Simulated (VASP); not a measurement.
# Mg (P6_3/mmc) in VASP: elastic constants with r2SCAN

Aim: the elastic constants of Mg with r2SCAN.

Program: VASP 6.6.1. These are calculated values, not measurements. Logs are shortened: lines on timing, memory, paths and dates and some standing lists are left out, and cuts for length are marked.

## Step 1: The cell of the first run

It takes space group P6_3/mmc (No. 194, hexagonal). Conventional cell: a = 3.191 Å, b = 3.191 Å, c = 5.130 Å, α = 90.00°, β = 90.00°, γ = 120.00°. Mg (site symmetry -6m2) has 12 Mg at 3.16 to 3.19 Å within 4.2 Å.

## Step 2: Elastic constants, r2SCAN

INCAR

```
SYSTEM = Mg
PREC = Accurate ; ENCUT = 660
EDIFF = 1E-8 ; ISMEAR = -1
SIGMA = 0.15 ; LREAL = .False.
LASPH = .True. ; NELM = 120
ALGO = Normal ; ISIF = 3
LWAVE = .False. ; LCHARG = .False.
METAGGA = R2SCAN ; LMIXTAU = .True.
IBRION = 6 ; NFREE = 2
POTIM = 0.015 ; NSW = 1
GGA_COMPAT = .False. ; KPAR = 4
```

KPOINTS

```
Automatic mesh
0
Gamma
  15 15 8
  0 0 0
```

POSCAR

```
Mg
1.0
    3.1906138257      0.0000000000      0.0000000000
   -1.5953069128      2.7631526267      0.0000000000
    0.0000000000      0.0000000000      5.1299160606
Mg
2
Direct
    0.3333333333      0.6666666667      0.2500000000
    0.6666666667      0.3333333333      0.7500000000
```

Potentials or basis: VASP PAW PBE potentials, release 64 (Mg).

Command:

```bash
cat potpaw_PBE.64/Mg/POTCAR > POTCAR
mpirun -np 4 vasp_std > vasp.out
```

OUTCAR:

```text
SYSTEM = Mg
   PREC = Accurate
   ENCUT = 660
   EDIFF = 1E-8
   ISMEAR = -1
   LREAL = .False.
   LASPH = .True.
   NELM = 120
   ISIF = 3
   METAGGA = R2SCAN
   IBRION = 6
   NFREE = 2
   POTIM = 0.015
   NSW = 1

 ion  position               nearest neighbor table
   1  0.333  0.667  0.250-   2 3.16   2 3.16   2 3.16   2 3.16   2 3.16   2 3.16
   2  0.667  0.333  0.750-   1 3.16   1 3.16   1 3.16   1 3.16   1 3.16   1 3.16

  LATTYP: Found a hexagonal cell.
 ALAT       =     3.1906138257
 C/A-ratio  =     1.6078147782

  Lattice vectors:

 A1 = (   3.1906138257,   0.0000000000,   0.0000000000)
 A2 = (  -1.5953069128,   2.7631526267,   0.0000000000)
 A3 = (   0.0000000000,   0.0000000000,   5.1299160606)

Analysis of symmetry for initial positions (statically):
=====================================================================
 Subroutine PRICEL returns:
 Original cell was already a primitive cell.

 Routine SETGRP: Setting up the symmetry group for a
 hexagonal supercell.

 Subroutine GETGRP returns: Found 24 space group operations
 (whereof 12 operations were pure point group operations)
 out of a pool of 24 trial point group operations.

The static configuration has the point symmetry D_3d.
 The point group associated with its full space group is D_6h.

Analysis of symmetry for dynamics (positions and initial velocities):
=====================================================================
 Subroutine PRICEL returns:
 Original cell was already a primitive cell.

 Routine SETGRP: Setting up the symmetry group for a
 hexagonal supercell.

 Subroutine GETGRP returns: Found 24 space group operations
 (whereof 12 operations were pure point group operations)
 out of a pool of 24 trial point group operations.

The dynamic configuration has the point symmetry D_3d.
 The point group associated with its full space group is D_6h.

 Subroutine INISYM returns: Found 24 space group operations
 (whereof 12 operations are pure point group operations),
 and found     1 'primitive' translations

----------------------------------------------------------------------------------------

                                     Primitive cell

  volume of cell :      45.2261

  direct lattice vectors                    reciprocal lattice vectors
     3.190613826  0.000000000  0.000000000     0.313419315  0.180952726  0.000000000
    -1.595306913  2.763152627  0.000000000     0.000000000  0.361905452  0.000000000
     0.000000000  0.000000000  5.129916061     0.000000000  0.000000000  0.194934963

  length of vectors
     3.190613826  3.190613826  5.129916061     0.361905452  0.361905452  0.194934963

  position of ions in fractional coordinates (direct lattice)
     0.333333333  0.666666667  0.250000000
     0.666666667  0.333333333  0.750000000

  ion indices of the primitive-cell ions
   primitive index   ion index
                 1           1
                 2           2

----------------------------------------------------------------------------------------

 KPOINTS: Automatic mesh

Automatic generation of k-mesh.
 Grid dimensions read from file:
 generate k-points for:   15   15    8

 Generating k-lattice:

  Cartesian coordinates                     Fractional coordinates (reciprocal lattice)
     0.020894621  0.012063515  0.000000000     0.066666667 -0.000000000  0.000000000
     0.000000000  0.024127030  0.000000000     0.000000000  0.066666667  0.000000000
     0.000000000  0.000000000  0.024366870     0.000000000  0.000000000  0.125000000

  Length of vectors
     0.024127030  0.024127030  0.024366870

  Shift w.r.t. Gamma in fractional coordinates (k-lattice)
     0.000000000  0.000000000  0.000000000

 Subroutine IBZKPT returns following result:
 ===========================================

 Found    135 irreducible k-points:

 Following reciprocal coordinates:
            Coordinates               Weight
  0.000000  0.000000  0.000000      1.000000
[... 65 lines left out ...]
  Thomas-Fermi vector in A             =   1.821111
   LORBIT       =      0    0 simple, 1 ext, 2 COOP (PROOUT), +10 PAW based schemes
   METAGGA = R2SCAN    functional components
   LHFCALC =     F    Hartree Fock is set to
   AEXX    =    0.0000 exact exchange contribution
   IVDW    =     0    specifies the selected vdW correction
   LEPSILON=     F    determine dielectric tensor
   LRPA    =     F    only Hartree local field effects (RPA)
 finite differences with symmetry
 non-spin polarized calculation
  energy-cutoff  :      660.00
  volume of cell :       45.23
 maximum number of plane-waves:      1765
 NGX is ok and might be reduce to    28
   NGX = 13   NGY = 13   NGZ = 21

--------------------------------------- Ionic step        1  -------------------------------------------

 number of electron       4.0000000 magnetization

 Free energy of the ion-electron system (eV)
  ---------------------------------------------------
  ext. energy  EPLUGINS =         0.00000000
  ---------------------------------------------------
  free energy    TOTEN  =        -8.32477217 eV

  energy without entropy =       -8.27119040  energy(sigma->0) =       -8.29798129

------------------------ aborting loop because EDIFF is reached ----------------------------------------

  FORCE on cell =-STRESS in cart. coord.  units (eV):
  Direction    XX          YY          ZZ          XY          YZ          ZX
  --------------------------------------------------------------------------------------
  -------------------------------------------------------------------------------------
  Total       -0.0761129     -0.0761129     -0.0773566     -0.0000000      0.0000000      0.0000000
  in kB       -2.6963701     -2.6963701     -2.7404278     -0.0000000      0.0000000      0.0000000
  external PRESSURE =      -2.7110560 kB  Pullay stress =       0.0000000 kB
[... 89 lines left out ...]
  FREE ENERGIE OF THE ION-ELECTRON SYSTEM (eV)
  ---------------------------------------------------
  free  energy   TOTEN  =        -8.3234478816 eV

  energy  without entropy=       -8.2698211309  energy(sigma->0) =       -8.29663451

[... ionic steps 4 to 14 ...]

--------------------------------------- Ionic step       15  -------------------------------------------

 number of electron       4.0000000 magnetization

------------------------ aborting loop because EDIFF is reached ----------------------------------------
[... 67 lines left out ...]
--------------------------------------- Ionic step       17  -------------------------------------------

 number of electron       4.0000000 magnetization

 Free energy of the ion-electron system (eV)
  ---------------------------------------------------
  ext. energy  EPLUGINS =         0.00000000
  ---------------------------------------------------
  free energy    TOTEN  =        -8.32442134 eV

  energy without entropy =       -8.27084436  energy(sigma->0) =       -8.29763285

 E-fermi :   2.7260     XC(G=0):  -9.0884

 val. band max:        2.7236354092   @ k =   0.3333   0.1333   0.0000
 cond. band min:       2.7334236121   @ k =   0.2000   0.0667   0.0000
 fundamental gap:      0.0097882030
 Fermi energy:         2.7260156177

 k-point     1 :       0.0000    0.0000    0.0000
  band No.  band energies     occupation
      1      -4.7313      2.00000
      2       0.8505      1.99999
      3       1.6242      1.99871
      4      14.4078      0.00000
      5      14.4078      0.00000
      6      14.5728      0.00000
[... 199 lines left out ...]
 k-point    24 :       0.4000    0.2000    0.0000
  band No.  band energies     occupation
      1       0.8969      1.99999
      2       1.0644      1.99997
      3       4.6994      0.00000
      4       6.1473      0.00000
      5       6.4691      0.00000
      6       6.9185      0.00000

 [... further k-points ...]

------------------------ aborting loop because EDIFF is reached ----------------------------------------

  FORCE on cell =-STRESS in cart. coord.  units (eV):
  Direction    XX          YY          ZZ          XY          YZ          ZX
  --------------------------------------------------------------------------------------
  -------------------------------------------------------------------------------------
  Total       -0.0755326     -0.0755326     -0.0756632     -0.0000000      0.0000000      0.0000000
  in kB       -2.6758117     -2.6758117     -2.6804385     -0.0000000      0.0000000      0.0000000
  external PRESSURE =      -2.6773540 kB  Pullay stress =       0.0000000 kB
[... 17 lines left out ...]
  FREE ENERGIE OF THE ION-ELECTRON SYSTEM (eV)
  ---------------------------------------------------
  free  energy   TOTEN  =        -8.3244213432 eV

  energy  without entropy=       -8.2708443647  energy(sigma->0) =       -8.29763285

 INTERNAL STRAIN TENSORS FROM STRAINED CELLS
 ============================================

 INTERNAL STRAIN TENSOR FOR ION    1 for displacements in x,y,z  (eV/Angst):
          X           Y           Z          XY          YZ          ZX
  --------------------------------------------------------------------------------
  x    -0.00000     0.00000     0.00000    -1.04666    -0.00000    -0.00000
  y    -1.05810     1.06281     0.00000    -0.00003    -0.00000    -0.00001
  z     0.00000    -0.00000    -0.00000     0.00000     0.00762     0.00000

 INTERNAL STRAIN TENSORS FROM DISPLACED ATOMS
 ============================================

 INTERNAL STRAIN TENSOR FOR ION    1 for displacements in x,y,z  (eV/Angst):
          X           Y           Z          XY          YZ          ZX
  --------------------------------------------------------------------------------
  x    -0.00000     0.00000     0.00000    -1.05924     0.00000     0.00000
  y    -1.05924     1.05924    -0.00000     0.00000     0.00000     0.00000
  z    -0.00000    -0.00000     0.00000     0.00000    -0.00000     0.00000

 INTERNAL STRAIN TENSOR FOR ION    2 for displacements in x,y,z  (eV/Angst):
          X           Y           Z          XY          YZ          ZX
  --------------------------------------------------------------------------------
  x     0.00000    -0.00000    -0.00000     1.05924     0.00000     0.00000
  y     1.05924    -1.05924     0.00000    -0.00000     0.00000     0.00000
  z     0.00000     0.00000     0.00000     0.00000     0.00000     0.00000

 Eigenvectors and eigenvalues of the dynamical matrix
 ----------------------------------------------------

   1 f  =    7.919434 THz    49.759270 2PiTHz  264.163879 cm-1    32.752132 meV
             X         Y         Z           dx          dy          dz
     -0.000000  1.842102  1.282479    -0.000000    0.000000   -0.707107
      1.595307  0.921051  3.847437     0.000000    0.000000    0.707107
[... 11 lines left out ...]
   4 f  =    0.000000 THz     0.000000 2PiTHz    0.000000 cm-1     0.000000 meV
             X         Y         Z           dx          dy          dz
     -0.000000  1.842102  1.282479     0.000000    0.000000    0.707107
      1.595307  0.921051  3.847437    -0.000000    0.000000    0.707107

   5 f/i=    0.000000 THz     0.000000 2PiTHz    0.000001 cm-1     0.000000 meV
             X         Y         Z           dx          dy          dz
     -0.000000  1.842102  1.282479    -0.100081   -0.699988   -0.000000
      1.595307  0.921051  3.847437    -0.100081   -0.699988    0.000000

   6 f/i=    0.000000 THz     0.000000 2PiTHz    0.000002 cm-1     0.000000 meV
             X         Y         Z           dx          dy          dz
     -0.000000  1.842102  1.282479    -0.699988    0.100081   -0.000000
      1.595307  0.921051  3.847437    -0.699988    0.100081    0.000000

--------------------------------------------------------------------------------------------------------

 ELASTIC MODULI CONTR FROM IONIC RELAXATION (kBar)
 Direction    XX          YY          ZZ          XY          YZ          ZX
 --------------------------------------------------------------------------------
 XX         -48.6624     48.6624     -0.0000     -0.0000     -0.0000      0.0000
 YY          48.6624    -48.6624      0.0000     -0.0000     -0.0000      0.0000
 ZZ          -0.0000      0.0000     -0.0000      0.0000      0.0000      0.0000
 XY          -0.0000     -0.0000      0.0000    -48.6624      0.0000      0.0000
 YZ          -0.0000     -0.0000      0.0000     -0.0000     -0.0000      0.0000
 ZX           0.0000      0.0000      0.0000      0.0000      0.0000      0.0000
 --------------------------------------------------------------------------------

 TOTAL ELASTIC MODULI (kBar)
 Direction    XX          YY          ZZ          XY          YZ          ZX
 --------------------------------------------------------------------------------
 XX         710.5317    272.9259    192.1105      0.0000     -0.0000      0.0000
 YY         272.9259    710.5317    192.1105      0.0000     -0.0000     -0.0000
 ZZ         192.1105    192.1105    799.4400      0.0000      0.0000      0.0000
 XY           0.0000      0.0000      0.0000    218.8029     -0.0000      0.0000
 YZ          -0.0000     -0.0000      0.0000     -0.0000    218.8317      0.0000
 ZX           0.0000      0.0000      0.0000      0.0000      0.0000    218.8317
 --------------------------------------------------------------------------------
```

Wall time 15 min (4 MPI ranks of Intel Xeon 6975P-C (Granite Rapids), shared host); peak memory 0.53 GiB.

What came out:

| Item | Value |
| --- | --- |
| Voigt bulk modulus | 39 GPa |
| Highest phonon frequency at Γ | 264 cm⁻¹ |

Phonon frequencies in cm⁻¹ (negative: imaginary):
```tsv
q point	frequencies
(0.000, 0.000, 0.000)	0 0 0 135 135 264
```

Elastic tensor in Voigt notation (GPa, in the Cartesian axes of the cell as first typed):
```
71 27 19  0  0  0
27 71 19  0  0  0
19 19 80  0  0  0
 0  0  0 22  0  0
 0  0  0  0 22  0
 0  0  0  0  0 22
```

Clamped-ion elastic tensor (GPa):
```
76 22 19  0  0  0
22 76 19  0  0  0
19 19 80  0  0  0
 0  0  0 22  0  0
 0  0  0  0 22  0
 0  0  0  0  0 27
```

Note on the elastic constants: the cell is under a tension of 0.27 GPa (a pressure of −0.27 GPa), the mean of the first three numbers on OUTCAR's first "in kB" line. VASP's IBRION = 6 tables leave the pressure out of the nine constants of the upper-left block (C11, C12, …, C33). This is a convention, and it matters only for a stressed cell: the moduli and the test of stability need the slopes of stress against strain, which include it. So 0.27 GPa was taken from those nine, and the others, such as C44, are unchanged. The table in the OUTCAR excerpt is as VASP printed it.

Caveat: the PAW data sets were made with another functional, which shifts forces and pressure a little.
